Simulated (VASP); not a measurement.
# GaP (F-43m) in VASP: a series of runs, part 2 of 2

VASP 6.6.1.

### 3 Single point, PBE (19.61 Å³/atom)

This run uses another cell than the first one, of 19.61 Å³/atom.

Input file INCAR:

```
SYSTEM = GaP
PREC = Accurate ; ENCUT = 500
EDIFF = 1E-6 ; ISMEAR = 0
SIGMA = 0.02 ; LREAL = .False.
LASPH = .True. ; NELM = 120
ALGO = Normal ; ISIF = 2
LWAVE = .False. ; LCHARG = .True.
GGA = PE ; LELF = .True.
LVHAR = .True. ; NBANDS = 16
GGA_COMPAT = .False.
```

Input file KPOINTS:

```
regular mesh
0
Gamma
  8 8 8
  0 0 0
```

Input file POSCAR:

```
GaP
1.0
    0.0000000000      2.6967811434      2.6967811434
    2.6967811434      0.0000000000      2.6967811434
    2.6967811434      2.6967811434      0.0000000000
Ga P
1 1
Direct
    0.0000000000      0.0000000000      0.0000000000
    0.2500000000      0.2500000000      0.2500000000
```

Potentials or basis: VASP PAW PBE potentials, release 64 (Ga_d, P).

On the command line:

```sh
> cat potpaw_PBE.64/Ga_d/POTCAR potpaw_PBE.64/P/POTCAR > POTCAR
> mpirun -np 1 vasp_std > vasp.out
```

OUTCAR:

```text
SYSTEM = GaP
   PREC = Accurate
   ENCUT = 500
   EDIFF = 1E-6
   ISMEAR = 0
   LREAL = .False.
   LASPH = .True.
   NELM = 120
   ISIF = 2
   GGA = PE

 ion  position               nearest neighbor table
   1  0.000  0.000  0.000-   2 2.34   2 2.34   2 2.34   2 2.34
   2  0.250  0.250  0.250-   1 2.34   1 2.34   1 2.34   1 2.34

  LATTYP: Found a face centered cubic cell.
 ALAT       =     5.3935622868

  Lattice vectors:

 A1 = (   0.0000000000,   2.6967811434,   2.6967811434)
 A2 = (   2.6967811434,   0.0000000000,   2.6967811434)
 A3 = (   2.6967811434,   2.6967811434,   0.0000000000)

Analysis of symmetry for initial positions (statically):
=====================================================================
 Subroutine PRICEL returns:
 Original cell was already a primitive cell.

 Routine SETGRP: Setting up the symmetry group for a
 face centered cubic supercell.

 Subroutine GETGRP returns: Found 24 space group operations
 (whereof 24 operations were pure point group operations)
 out of a pool of 48 trial point group operations.

The static configuration has the point symmetry T_d .

Analysis of symmetry for dynamics (positions and initial velocities):
=====================================================================
 Subroutine PRICEL returns:
 Original cell was already a primitive cell.

 Routine SETGRP: Setting up the symmetry group for a
 face centered cubic supercell.

 Subroutine GETGRP returns: Found 24 space group operations
 (whereof 24 operations were pure point group operations)
 out of a pool of 48 trial point group operations.

The dynamic configuration has the point symmetry T_d .

 Subroutine INISYM returns: Found 24 space group operations
 (whereof 24 operations are pure point group operations),
 and found     1 'primitive' translations
[... 103 lines left out ...]
   POTIM  = 0.5000    time-step for ionic-motion
   TEBEG  =    0.0;   TEEND  =   0.0 temperature during run
   PSTRESS=    0.0 pullay stress
   NELECT =      18.0000    total number of electrons
   NUPDOWN=      -1.0000    fix difference up-down
   EMIN   =  10.00;   EMAX   =-10.00  energy-range for DOS
   EFERMI =   0.00;   METHOD = LEGACY
   ISMEAR =     0;   SIGMA  =   0.02  broadening in eV -4-tet -1-fermi 0-gaus
   EFERMI_NEDOS =   21; number of points for ismear=-14 and -15
   IALGO  =     38    algorithm
   IMIX   =      4    mixing-type and parameters
     AMIX     =   0.40;   BMIX     =  1.00
     AMIX_MAG =   1.60;   BMIX_MAG =  1.00
  volume/ion in A,a.u.               =      19.61       132.35
  Fermi-wavevector in a.u.,A,eV,Ry     =   1.262728  2.386211 21.694260  1.594483
  Thomas-Fermi vector in A             =   2.396122
   LORBIT       =      0    0 simple, 1 ext, 2 COOP (PROOUT), +10 PAW based schemes
   GGA     = PE    functional components
   LHFCALC =     F    Hartree Fock is set to
   AEXX    =    0.0000 exact exchange contribution
   IVDW    =     0    specifies the selected vdW correction
   LEPSILON=     F    determine dielectric tensor
   LRPA    =     F    only Hartree local field effects (RPA)
 non-spin polarized calculation
 Gauss-broadening in eV      SIGMA  =   0.02
  energy-cutoff  :      500.00
  volume of cell :       39.23
 maximum number of plane-waves:      1012
   NGX = 13   NGY = 13   NGZ = 13

 number of electron      17.9999999 magnetization

 Free energy of the ion-electron system (eV)
  ---------------------------------------------------
  ext. energy  EPLUGINS =         0.00000000
  ---------------------------------------------------
  free energy    TOTEN  =        -9.08525839 eV

  energy without entropy =       -9.08525839  energy(sigma->0) =       -9.08525839

 E-fermi :   5.0824     XC(G=0):  -9.9773

 val. band max:        4.9796857288   @ k =   0.0000   0.0000   0.0000
 cond. band min:       6.5664292625   @ k =   0.5000   0.5000   0.0000
 fundamental gap:      1.5867435336
 Fermi energy:         5.0824156138

 k-point     1 :       0.0000    0.0000    0.0000
  band No.  band energies     occupation
      1      -9.6283      2.00000
      2      -9.6283      2.00000
      3      -9.6283      2.00000
      4      -9.5185      2.00000
      5      -9.5185      2.00000
      6      -7.7538      2.00000
[... 433 lines left out ...]
      3      -9.5807      2.00000
      4      -9.5244      2.00000
      5      -9.5104      2.00000
      6      -5.1578      2.00000
[... 8 lines left out ...]
     15      17.0962      0.00000
     16      17.6757      0.00000

 [... further k-points ...]
[... 5 lines left out ...]
  --------------------------------------------------------------------------------------
  -------------------------------------------------------------------------------------
  Total        1.3130563      1.3130563      1.3130563     -0.0000000      0.0000000     -0.0000000
  in kB       53.6323490     53.6323490     53.6323490     -0.0000000      0.0000000     -0.0000000
  external PRESSURE =      53.6323490 kB  Pullay stress =       0.0000000 kB

 VOLUME and BASIS-vectors are now :
 -----------------------------------------------------------------------------
  energy-cutoff  :      500.00
  volume of cell :       39.23
      direct lattice vectors                 reciprocal lattice vectors
     0.000000000  2.696781143  2.696781143    -0.185406221  0.185406221  0.185406221
     2.696781143  0.000000000  2.696781143     0.185406221 -0.185406221  0.185406221
     2.696781143  2.696781143  0.000000000     0.185406221  0.185406221 -0.185406221

 POSITION                                       TOTAL-FORCE (eV/Angst)
 -----------------------------------------------------------------------------------
      0.00000      0.00000      0.00000         0.000000      0.000000      0.000000
      1.34839      1.34839      1.34839        -0.000000     -0.000000     -0.000000
 -----------------------------------------------------------------------------------
    total drift:                                0.000001      0.000001      0.000001

  FREE ENERGIE OF THE ION-ELECTRON SYSTEM (eV)
  ---------------------------------------------------
  free  energy   TOTEN  =        -9.0852583927 eV

  energy  without entropy=       -9.0852583927  energy(sigma->0) =       -9.08525839
```

OSZICAR:

```text
N       E                     dE             d eps       ncg     rms          rms(c)
DAV:   1     0.827736354540E+02    0.82774E+02   -0.87492E+03   936   0.158E+03
DAV:   2    -0.300862336047E+01   -0.85782E+02   -0.82148E+02  1048   0.311E+02
DAV:   3    -0.926497020944E+01   -0.62563E+01   -0.62365E+01  1184   0.651E+01
DAV:   4    -0.936234545723E+01   -0.97375E-01   -0.97357E-01  1104   0.893E+00
DAV:   5    -0.936424738572E+01   -0.19019E-02   -0.19018E-02  1232   0.111E+00    0.440E+00
DAV:   6    -0.911427414073E+01    0.24997E+00   -0.37911E-01  1416   0.109E+01    0.293E+00
DAV:   7    -0.908447507899E+01    0.29799E-01   -0.10203E-01  1256   0.219E+00    0.115E+00
DAV:   8    -0.908473425418E+01   -0.25918E-03   -0.13787E-02  1088   0.143E+00    0.224E-01
DAV:   9    -0.908512664305E+01   -0.39239E-03   -0.13314E-03  1208   0.489E-01    0.764E-02
DAV:  10    -0.908519154200E+01   -0.64899E-04   -0.11127E-04  1376   0.126E-01    0.355E-02
DAV:  11    -0.908525868138E+01   -0.67139E-04   -0.90286E-05  1104   0.775E-02    0.521E-03
DAV:  12    -0.908525839271E+01    0.28866E-06   -0.24272E-06  1032   0.200E-02
   1 F= -.90852584E+01 E0= -.90852584E+01  d E =-.230151E-15
```

Wall time 36 s (1 thread of Intel Xeon (Emerald Rapids), shared host); peak memory 0.16 GiB.

Results:

| Property | Result |
| --- | --- |
| Free energy | -9.0853 eV |
| Pressure | 5.4 GPa |
| Band gap on the k mesh | 1.59 eV (least direct gap 2.09 eV) |

Caveat: the cell stands under pressure. A k mesh can miss the band edges.

### 4 Single point, PBE (20.24 Å³/atom)

This run uses another cell than the first one, of 20.24 Å³/atom.

Input file INCAR:

```
  ALGO = Normal
  EDIFF = 1E-6
  ENCUT = 500
  GGA = PE
  GGA_COMPAT = F
  ISIF = 2
  ISMEAR = 0
  LASPH = T
  LCHARG = T
  LELF = T
  LREAL = F
  LVHAR = T
  LWAVE = F
  NBANDS = 16
  NELM = 120
  PREC = Accurate
  SIGMA = 0.02
```

Input file KPOINTS:

```
k-points
0
Gamma
  8 8 8
```

Input file POSCAR:

```
GaP
1.0
    0.0000000000      2.7251703995      2.7251703995
    2.7251703995      0.0000000000      2.7251703995
    2.7251703995      2.7251703995      0.0000000000
Ga P
1 1
Direct
    0.0000000000      0.0000000000      0.0000000000
    0.2500000000      0.2500000000      0.2500000000
```

On the command line:

```sh
> cat potpaw_PBE.64/Ga_d/POTCAR potpaw_PBE.64/P/POTCAR > POTCAR
> mpirun -np 1 vasp_std > vasp.out
```

Run time: 19 s. Hardware: 1 thread of Intel Xeon (Emerald Rapids), shared host; peak memory 0.16 GiB.

Results (log left out):

| Property | Result |
| --- | --- |
| Free energy | -9.1160 eV |
| Pressure | 2.4 GPa |
| Band gap on the k mesh | 1.64 eV (least direct gap 1.83 eV) |

Levels at points of the mesh, in eV from the valence-band top:
| k point | band 5 | band 6 | band 7 | band 8 | band 9 | band 10 | band 11 | band 12 | band 13 | band 14 |
| --- | --- | --- | --- | --- | --- | --- | --- | --- | --- | --- |
| (0.00, 0.00, 0.00) | -14.45 | -12.49 | 0.00 | 0.00 | 0.00 | 1.83 | 3.89 | 3.89 | 3.89 | 8.81 |
| (0.50, 0.00, 0.00) | -14.44 | -10.43 | -6.63 | -1.12 | -1.12 | 1.67 | 4.72 | 4.72 | 8.29 | 10.89 |
| (0.50, 0.50, 0.00) | -14.43 | -9.53 | -6.75 | -2.68 | -2.68 | 1.65 | 1.82 | 10.60 | 10.60 | 11.20 |

### 5 Summary

| cell | gap on the mesh (eV) | pressure (GPa) |
| --- | --- | --- |
| a = 3.893 Å, angles 60.0°, 2 atoms | 1.58 | -0.1 |
| a = 3.814 Å, angles 60.0°, 2 atoms | 1.59 | 5.4 |
| a = 3.854 Å, angles 60.0°, 2 atoms | 1.64 | 2.4 |

Alike in all rows: task single point; level PBE; potentials or basis VASP PAW PBE potentials, release 64 (Ga_d, P); no spin polarisation; k mesh 8 × 8 × 8; cutoff (eV) 500; smearing gaussian 0.02 eV.

Caveats: the cell stands under pressure (at least some runs).

Total energies depend on the potentials used, so only differences within one code and one set of settings carry meaning.

### 6 How close it comes

Step 2. Against the measured gap of GaP, 2.34 eV (indirect; 10 K; quoted in “Stacking defects in GaP nanowires: Electronic structure and optical properties”, 2018, arxiv:1810.01194), the calculated 1.58 eV is off by -0.76 eV. Spin-orbit coupling on Ga is left out. The value is that of PBE on a finite k mesh, which can miss the band edges, without temperature or zero-point motion. Semilocal functionals fall short of measured gaps as a rule.
